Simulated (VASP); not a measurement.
A run of VASP 6.6.1 is set up as follows.

File INCAR:

```
  PREC = Accurate
  ENCUT = 600
  EDIFF = 1E-6
  ISMEAR = 0
  SIGMA = 0.05
  LREAL = F
  LASPH = T
  NELM = 120
  ALGO = Normal
  ISIF = 2
  LWAVE = F
  LCHARG = F
  GGA = PS
  NBANDS = 20
  GGA_COMPAT = F
```

File KPOINTS:

```
Automatic mesh
0
Gamma
  12 12 12
```

Contents of POSCAR:

```
Al2O3
1.0
    1.4123475701      0.8154192497      6.5120225223
   -1.4123475701      0.8154192497      6.5120225223
    0.0000000000     -1.6308384995      6.5120225223
Al O
2 3
Direct
    0.8070612800      0.8070612800      0.8070612800
    0.3067396100      0.3067396100      0.3067396100
    0.9718274100      0.9718274100      0.9718274100
    0.4178758700      0.4178758700      0.4178758700
    0.1934948100      0.1934948100      0.1934948100
```

Potentials or basis: VASP PAW PBE potentials, release 64 (Al, O).

The run is started by

```console
$ cat potpaw_PBE.64/Al/POTCAR potpaw_PBE.64/O/POTCAR > POTCAR
$ mpirun -np 1 vasp_std > vasp.out
```

(1) Predict the pressure.

(2) Estimate the largest force.

Results:

(1) 15.2 GPa.

(2) 0.450 eV/Å.

Caveat: the cell stands under pressure; the PAW data sets were made with another functional, which shifts forces and pressure a little.

Time and hardware: the PBEsol single point behind this (5 atoms in its input) took 28 min of wall time on one MPI rank of AMD EPYC 7R13. The host was shared, so the time is rough.
